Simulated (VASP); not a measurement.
# Si11O24 (a cell with a defect) in VASP: single point with PBE

Aim: the single point of Si11O24 (a cell with a defect) with PBE.

Program: VASP 6.6.1. These are calculated values, not measurements. Logs are shortened: lines on timing, memory, paths and dates and some standing lists are left out, and cuts for length are marked.

## Step 1: The cell of the first run

The cell holds a defect, 35 atoms: a = 7.454 Å, b = 7.454 Å, c = 10.042 Å, α = 70.32°, β = 70.32°, γ = 71.37°.

## Step 2: Single point, PBE, collinear spin

File INCAR:

```
SYSTEM = Si11O24
PREC = Accurate
ENCUT = 520
EDIFF = 1E-6
ISMEAR = -1
SIGMA = 0.01
LREAL = Auto
LASPH = .True.
NELM = 200
ALGO = Normal
ISIF = 2
LWAVE = .False.
LCHARG = .False.
ISPIN = 2
MAGMOM = 0 0 0 0 0 0 0 0 0 0 0 0.03 0 0 0 0 0.36 0 0 0 0 0 0 0 0.03 0 0.36 0 0 0 0.01 0 0 0 0
LORBIT = 11
NUPDOWN = 1.0
GGA = PE
NELECT = 189.0
NBANDS = 121
GGA_COMPAT = .False.
```

File KPOINTS:

```
Automatic mesh
0
Gamma
  1 1 1
  0.25 0.25 0.25
```

File POSCAR:

```
Si11O24
1.0
   -2.5104095144      4.3481568267      5.5092742089
    5.0208190287      0.0000000000      5.5092742089
    5.0208190287      8.6963136534      0.0000000000
Si O
11 24
Direct
    0.4203244507      0.9289600348      0.0249959577
    0.9485241383      0.4264829692      0.3165887568
    0.0029487492      0.0159440567      0.2555257698
    0.4964741563      0.5015798986     -0.0003673881
    0.1078331499      0.6105698805      0.4633726524
    0.5888521873      0.0845000490      0.2010064312
    0.3879489835      0.8905121945      0.5366434722
    0.9135119274      0.4095597912      0.7988588125
   -0.0178840712     -0.0043336588      0.7442812936
    0.0681370938      0.5785446350      0.9752740932
    0.5713827769      0.0502265123      0.6835829107
    0.1243227945      0.4729525413      0.3610290267
    0.5658941806      0.9854352567      0.0870659114
   -0.0136077481      0.8326164788      0.4004407849
    0.5144436474      0.3204104088      0.1439206901
    0.1962328549     -0.0256601810      0.1228908114
    0.7535240407      0.4708387788      0.4422698396
    0.3359213142      0.6333766243      0.4356174069
    0.8178994581      1.0474364341      0.1927013634
    0.4887291665      0.6940058587      0.0438290739
    1.0129862183      0.2013689591      0.2995161981
    0.4638780141     -0.0019263242      0.3649586747
    0.9517954988      0.5653715517      0.1461721912
    0.0110541178      0.4330772137      0.9134983518
    0.5253422358      0.8742973317      0.6390608068
    0.0222601972      0.8023962914      0.8772367791
    0.5257642192      0.2457814261      0.5586858893
    0.1656693067      0.0114367304      0.5995233732
    0.6771930186      0.4830832578      0.8550667552
    0.3031474164      0.5110574551      0.9558862713
    0.7968160891      0.9865136365      0.6997473677
    0.3658296569      0.6623137624      0.5639554684
    0.9520023462      0.1802995502      0.8071481217
    0.4331600764      0.0459518522      0.8542732626
    1.0005075574      0.5349146641      0.6351717161
```

Potentials or basis: VASP PAW PBE potentials, release 64 (Si, O).

Launch:

```bash
cat potpaw_PBE.64/Si/POTCAR potpaw_PBE.64/O/POTCAR > POTCAR
mpirun -np 1 vasp_std > vasp.out
```

OUTCAR:

```text
SYSTEM = Si11O24
   PREC = Accurate
   ENCUT = 520
   EDIFF = 1E-6
   ISMEAR = -1
   LREAL = Auto
   LASPH = .True.
   NELM = 200
   ISIF = 2
   ISPIN = 2
   LORBIT = 11
   NUPDOWN = 1.0
   GGA = PE
   NELECT = 189.0

 ion  position               nearest neighbor table
   1  0.420  0.929  0.025-  16 1.62  20 1.62  34 1.63  13 1.63  11 3.13   4 3.14   6 3.14
   2  0.949  0.426  0.317-  17 1.60  21 1.64  23 1.67  12 1.68   5 3.01  10 3.13
   3  0.003  0.016  0.256-  21 1.62  19 1.62  16 1.63  14 1.63   5 3.07
   4  0.496  0.502  1.000-  30 1.62  20 1.62  15 1.62  29 1.62   8 3.09   6 3.09   1 3.14  10 3.14

   5  0.108  0.611  0.463-  35 1.62  12 1.63  14 1.64  18 1.68   2 3.01   3 3.07
   6  0.589  0.085  0.201-  19 1.62  22 1.62  15 1.62  13 1.63   4 3.09   1 3.14
   7  0.388  0.891  0.537-  22 1.62  25 1.63  28 1.64  32 1.68  11 3.01   9 3.07
   8  0.914  0.410  0.799-  33 1.62  35 1.62  29 1.63  24 1.63   4 3.09  10 3.14
   9  0.982  0.996  0.744-  31 1.62  33 1.62  26 1.63  28 1.63   7 3.07
  10  0.068  0.579  0.975-  26 1.62  30 1.62  23 1.63  24 1.63   2 3.13   4 3.14   8 3.14
  11  0.571  0.050  0.684-  27 1.60  31 1.64  34 1.67  25 1.68   7 3.01   1 3.13
  12  0.124  0.473  0.361-   5 1.63   2 1.68
  13  0.566  0.985  0.087-   6 1.63   1 1.63
  14  0.986  0.833  0.400-   3 1.63   5 1.64
  15  0.514  0.320  0.144-   4 1.62   6 1.62
  16  0.196  0.974  0.123-   1 1.62   3 1.63
  17  0.754  0.471  0.442-   2 1.60
  18  0.336  0.633  0.436-  32 1.47   5 1.68
  19  0.818  0.047  0.193-   6 1.62   3 1.62
  20  0.489  0.694  0.044-   4 1.62   1 1.62
  21  0.013  0.201  0.300-   3 1.62   2 1.64
  22  0.464  0.998  0.365-   6 1.62   7 1.62
  23  0.952  0.565  0.146-  10 1.63   2 1.67
  24  0.011  0.433  0.913-   8 1.63  10 1.63
  25  0.525  0.874  0.639-   7 1.63  11 1.68
  26  0.022  0.802  0.877-  10 1.62   9 1.63
  27  0.526  0.246  0.559-  11 1.60
  28  0.166  0.011  0.600-   9 1.63   7 1.64
  29  0.677  0.483  0.855-   4 1.62   8 1.63
  30  0.303  0.511  0.956-   4 1.62  10 1.62
  31  0.797  0.987  0.700-   9 1.62  11 1.64
  32  0.366  0.662  0.564-  18 1.47   7 1.68
  33  0.952  0.180  0.807-   8 1.62   9 1.62
  34  0.433  0.046  0.854-   1 1.63  11 1.67
  35  0.001  0.535  0.635-   8 1.62   5 1.62

  LATTYP: Found a base centered monoclinic cell.
 ALAT       =    12.1085520585
 B/A-ratio  =     0.7181959999
 C/A-ratio  =     0.8293013078
 COS(beta)  =    -0.4146506539

  Lattice vectors:

 A1 = (   2.5104095144,  -4.3481568267,  -5.5092742089)
 A2 = (  -5.0208190287,   0.0000000000,  -5.5092742089)
 A3 = (   5.0208190287,   8.6963136534,   0.0000000000)

Analysis of symmetry for initial positions (statically):
=====================================================================
 Subroutine PRICEL returns:
 Original cell was already a primitive cell.

 Routine SETGRP: Setting up the symmetry group for a
 base centered monoclinic supercell.

 Subroutine GETGRP returns: Found  1 space group operations
 (whereof  1 operations were pure point group operations)
 out of a pool of  4 trial point group operations.

The static configuration has the point symmetry C_1 .

Analysis of symmetry for dynamics (positions and initial velocities):
=====================================================================
 Subroutine PRICEL returns:
 Original cell was already a primitive cell.

 Routine SETGRP: Setting up the symmetry group for a
 base centered monoclinic supercell.

 Subroutine GETGRP returns: Found  1 space group operations
 (whereof  1 operations were pure point group operations)
 out of a pool of  4 trial point group operations.

The dynamic configuration has the point symmetry C_1 .

Analysis of structural, dynamic, and magnetic symmetry:
=====================================================================
 Subroutine PRICEL returns:
 Original cell was already a primitive cell.

 Routine SETGRP: Setting up the symmetry group for a
 base centered monoclinic supercell.

 Subroutine GETGRP returns: Found  1 space group operations
 (whereof  1 operations were pure point group operations)
 out of a pool of  4 trial point group operations.

The overall configuration has the point symmetry C_1 .

 Subroutine INISYM returns: Found  1 space group operations
 (whereof  1 operations are pure point group operations),
 and found     1 'primitive' translations

[... 107 lines left out ...]
  Shift w.r.t. Gamma in fractional coordinates (k-lattice)
     0.250000000  0.250000000  0.250000000

 Subroutine IBZKPT returns following result:
 ===========================================

 Found      1 irreducible k-points:

 Following reciprocal coordinates:
            Coordinates               Weight
  0.250000  0.250000  0.250000      2.000000
   k-points           NKPTS =      1   k-points in BZ     NKDIM =      1   number of bands    NBANDS=    121
   number of dos      NEDOS =    301   number of ions     NIONS =     35
   total plane-waves  NPLWV = 250880
   dimension x,y,z NGX =    56 NGY =   56 NGZ =   80
   dimension x,y,z NGXF=   112 NGYF=  112 NGZF=  160
   ions per type =              11  24
   NGX,Y,Z   is equivalent  to a cutoff of  12.49, 12.49, 13.24 a.u.
   NGXF,Y,Z  is equivalent  to a cutoff of  24.98, 24.98, 26.49 a.u.
 SYSTEM =  Si11O24
   PREC   = accura    normal or accurate (medium, high low for compatibility)
   ISTART =      0    job   : 0-new  1-cont  2-samecut
   ICHARG =      2    charge: 1-file 2-atom 10-const
   ISPIN  =      2    spin polarized calculation?
   LNONCOLLINEAR =      F non collinear calculations
   LSORBIT =      F    spin-orbit coupling
   LASPH  =      T    aspherical Exc in radial PAW
   ENCUT  =  520.0 eV  38.22 Ry    6.18 a.u.  13.86 13.86 18.67*2*pi/ulx,y,z
   NELM   =    200;   NELMIN=  2; NELMDL= -5     # of ELM steps
   EDIFF  = 0.1E-05   stopping-criterion for ELM
   LREAL  =      T    real-space projection
   EDIFFG = 0.1E-04   stopping-criterion for IOM
   NSW    =      0    number of steps for IOM
   IBRION =     -1    ionic relax: 0-MD 1-quasi-New 2-CG
   NFREE  =      0    steps in history (QN), initial steepest desc. (CG)
   ISIF   =      2    stress and relaxation
   ISYM   =      2    0-nonsym 1-usesym 2-fastsym
   POTIM  = 0.5000    time-step for ionic-motion
   TEBEG  =    0.0;   TEEND  =   0.0 temperature during run
   PSTRESS=    0.0 pullay stress
   NELECT =     189.0000    total number of electrons
   NUPDOWN=       1.0000    fix difference up-down
   EMIN   =  10.00;   EMAX   =-10.00  energy-range for DOS
   EFERMI =   0.00;   METHOD = LEGACY
   ISMEAR =    -1;   SIGMA  =   0.01  broadening in eV -4-tet -1-fermi 0-gaus
   EFERMI_NEDOS =   21; number of points for ismear=-14 and -15
   IALGO  =     38    algorithm
   IMIX   =      4    mixing-type and parameters
     AMIX     =   0.40;   BMIX     =  1.00
     AMIX_MAG =   1.60;   BMIX_MAG =  1.00
  volume/ion in A,a.u.               =      13.75        92.76
  Fermi-wavevector in a.u.,A,eV,Ry     =   1.198995  2.265772 19.559587  1.437589
  Thomas-Fermi vector in A             =   2.334869
   LORBIT       =     11    0 simple, 1 ext, 2 COOP (PROOUT), +10 PAW based schemes
   GGA     = PE    functional components
   LHFCALC =     F    Hartree Fock is set to
   AEXX    =    0.0000 exact exchange contribution
   IVDW    =     0    specifies the selected vdW correction
   LEPSILON=     F    determine dielectric tensor
   LRPA    =     F    only Hartree local field effects (RPA)
 spin polarized calculation
  energy-cutoff  :      520.00
  volume of cell :      481.10
 maximum number of plane-waves:     12934
 NGX is ok and might be reduce to    56

 number of electron     188.9999990 magnetization       1.0000143

 Free energy of the ion-electron system (eV)
  ---------------------------------------------------
  ext. energy  EPLUGINS =         0.00000000
  ---------------------------------------------------
  free energy    TOTEN  =      -263.38929011 eV

  energy without entropy =     -263.38929011  energy(sigma->0) =     -263.38929011

 E-fermi :   1.7921     XC(G=0):  -8.7786

 val. band max:        1.5041292656   @ k =   0.2500   0.2500   0.2500
 cond. band min:       2.3138523290   @ k =   0.2500   0.2500   0.2500
 fundamental gap:      0.8097230634
 Fermi energy:         1.5729144488

 spin component 1

 k-point     1 :       0.2500    0.2500    0.2500
  band No.  band energies     occupation
      1     -19.9769      1.00000
      2     -19.0652      1.00000
      3     -18.7525      1.00000
      4     -18.5321      1.00000
      5     -18.4504      1.00000
      6     -18.4001      1.00000
[... 98 lines left out ...]
    105       9.1489      0.00000
    106       9.2731      0.00000
 Fermi energy:         1.7921026280

 spin component 2

 k-point     1 :       0.2500    0.2500    0.2500
  band No.  band energies     occupation
      1     -19.9737      1.00000
      2     -19.0637      1.00000
      3     -18.7516      1.00000
      4     -18.5286      1.00000
      5     -18.4482      1.00000
      6     -18.3962      1.00000
[... 98 lines left out ...]
    105       9.1589      0.00000
    106       9.2812      0.00000
 [bands above 106 left out]

------------------------ aborting loop because EDIFF is reached ----------------------------------------

  FORCE on cell =-STRESS in cart. coord.  units (eV):
  Direction    XX          YY          ZZ          XY          YZ          ZX
  --------------------------------------------------------------------------------------
  -------------------------------------------------------------------------------------
  Total       13.0216091      4.0731376      0.4453145     -7.7744691      0.4308622      0.3200049
  in kB       43.3651736     13.5645538      1.4830072    -25.8909016      1.4348774      1.0656954
  external PRESSURE =      19.4709115 kB  Pullay stress =       0.0000000 kB

 VOLUME and BASIS-vectors are now :
 -----------------------------------------------------------------------------
  energy-cutoff  :      520.00
  volume of cell :      481.10
      direct lattice vectors                 reciprocal lattice vectors
    -2.510409514  4.348156827  5.509274209    -0.099585346  0.057495626  0.090756056
     5.020819029  0.000000000  5.509274209     0.099585346 -0.057495626  0.090756056
     5.020819029  8.696313653  0.000000000     0.049792673  0.086243439 -0.045378028

 POSITION                                       TOTAL-FORCE (eV/Angst)
 -----------------------------------------------------------------------------------
      3.73445      2.04501      7.43358         0.006485      0.030019     -0.019385
      1.34964      6.87749      7.57529        -0.097325     -0.018575      0.048303
      1.35560      2.23495      0.10409         0.000143     -0.022275      0.005003
      6.29096     10.85187      5.49855         0.003753     -0.000875      0.003289
      5.12137      4.49851      3.95788         0.029306      0.023773     -0.024622
     -0.04478      4.30844      3.70968        -0.007962      0.020365     -0.000129
[... 27 lines left out ...]
      3.43246      9.31248      2.63956        -0.029792     -0.017478      0.019796
      5.87352      5.52586      2.94979        -0.009962      0.006461     -0.004482
 -----------------------------------------------------------------------------------
    total drift:                                0.002709     -0.008079      0.002778

  FREE ENERGIE OF THE ION-ELECTRON SYSTEM (eV)
  ---------------------------------------------------
  free  energy   TOTEN  =      -263.3892901060 eV

  energy  without entropy=     -263.3892901060  energy(sigma->0) =     -263.38929011

 total charge

# of ion       s       p       d       tot
------------------------------------------
    1        0.636   0.981   0.000   1.618
    2        0.653   0.967   0.000   1.620
    3        0.635   0.983   0.000   1.618
    4        0.641   0.993   0.000   1.634
    5        0.646   0.963   0.000   1.609
    6        0.634   0.979   0.000   1.614
[... 27 lines left out ...]
   34        1.547   3.665   0.000   5.212
   35        1.540   3.703   0.000   5.243
--------------------------------------------------
tot         44.318  98.092   0.000 142.410

 magnetization (x)

# of ion       s       p       d       tot
------------------------------------------
    1        0.000   0.000   0.000   0.000
    2       -0.002   0.000   0.000  -0.002
    3       -0.000  -0.000   0.000  -0.000
    4        0.000  -0.000   0.000   0.000
    5       -0.000  -0.000   0.000  -0.000
    6       -0.000  -0.000   0.000  -0.000
[... 27 lines left out ...]
   34        0.000   0.002   0.000   0.002
   35       -0.000   0.000   0.000   0.000
--------------------------------------------------
tot          0.015   0.785   0.000   0.800
```

Run time: 3.7 min. Hardware: 1 thread of Oxide Virtual Turin-like, shared host; peak memory 0.7 GiB.

Results:

```yaml
Free_energy: -263.3893 eV
Largest_force: 0.154 eV/Å
Net_moment: 1.00 μB per cell
Site_moments: Si +0.00, -0.00 (each value once); O +0.03, +0.00, +0.36, -0.00, +0.01 (each value once) μB
Valence_electrons_inside_the_program's_atomic_spheres: Si 1.62, 1.63, 1.61 (each value once); O 5.19, 5.23, 5.24, 5.25, 4.98, 5.21 (each value once)
```

Forces in eV/Å, atoms in the order of the input:
```
Si   0.006  0.030 -0.019
Si  -0.097 -0.019  0.048
Si   0.000 -0.022  0.005
Si   0.004 -0.001  0.003
Si   0.029  0.024 -0.025
Si  -0.008  0.020  0.000
Si  -0.006 -0.036  0.027
Si  -0.008 -0.007 -0.004
Si   0.015  0.023 -0.003
Si  -0.012 -0.022  0.013
Si  -0.030  0.096 -0.049
O   -0.007 -0.015 -0.012
O    0.023 -0.012 -0.012
O   -0.020  0.001  0.010
O   -0.009 -0.016  0.005
O   -0.008  0.015  0.013
O    0.096  0.022 -0.058
O   -0.085 -0.122 -0.013
O    0.008  0.011 -0.007
O   -0.001 -0.031  0.000
O    0.022 -0.011  0.012
O   -0.008 -0.001 -0.001
O    0.001  0.036 -0.019
O    0.014 -0.008  0.011
O    0.004  0.010  0.006
O   -0.008 -0.003 -0.005
O    0.029 -0.099  0.059
O   -0.015  0.016 -0.004
O    0.003  0.022 -0.005
O    0.011  0.012  0.000
O    0.029 -0.017 -0.013
O    0.063  0.140  0.012
O    0.005 -0.025  0.007
O   -0.030 -0.017  0.020
O   -0.010  0.006 -0.004
```

Caveat: the k points lie up to 0.92 Å⁻¹ apart, too coarse for converged energies, forces and pressures; the cell carries a net charge on a neutralising background, which shifts energy and pressure; the cell is charged against a uniform background, so pressure and absolute levels hang on convention; the total moment is fixed, so each spin has its own Fermi level and the state may be an excited one.
